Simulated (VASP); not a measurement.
Here is a VASP 6.6.1 calculation.

Contents of INCAR:

```
PREC = Accurate ; ENCUT = 520
EDIFF = 1E-7 ; ISMEAR = 0
SIGMA = 0.03 ; LREAL = False
LASPH = True ; NELM = 60
ALGO = Normal ; ISIF = 2
LWAVE = False ; LCHARG = False
GGA = PE ; IVDW = 12
NBANDS = 11
```

The input KPOINTS:

```
regular mesh
0
Gamma
  16 16 16
```

The input POSCAR:

```
C
1.0
    0.0000000000      2.1341012763      3.3978816909
    1.2327815012      0.0000000000      3.3978816909
    1.2327815012      2.1341012763      0.0000000000
C
2
Direct
    0.1930543001      0.8069456999      0.1930543001
    0.8069456999      0.1930543001      0.8069456999
```

Potentials or basis: VASP PAW PBE potentials, release 64 (C).

The run is started by

```bash
$ cat potpaw_PBE.64/C/POTCAR > POTCAR
$ mpirun -np 1 vasp_std > vasp.out
```

Q: Estimate the pressure.

A: 17.0 GPa.

Q: Estimate the largest force.

A: 8.109 eV/Å.

Q: Predict the band gap on the k mesh.

A: Zero (bands 4 and 5 overlap by 0.89 eV).

Q: What does it give for the dispersion energy per atom?

A: -0.155 eV.

Stress tensor (GPa, compression positive):
```
45.77  0.00  0.00
 0.00  5.53  0.00
 0.00  0.00 -0.33
```

Caveat: the cell differs from its parent crystal (atoms shifted along a free coordinate); the stress differs along the axes, from -0 to 46 GPa; forces of over 1 eV/Å act on the atoms, so gaps and moduli don't describe the material at rest.

Time and hardware: the PBE+D3(BJ) single point behind this (2 atoms in its input) needed 58 s (wall time) on one MPI rank of Intel Xeon 6975P-C (Granite Rapids). The host was shared with other jobs, which can slow a run.
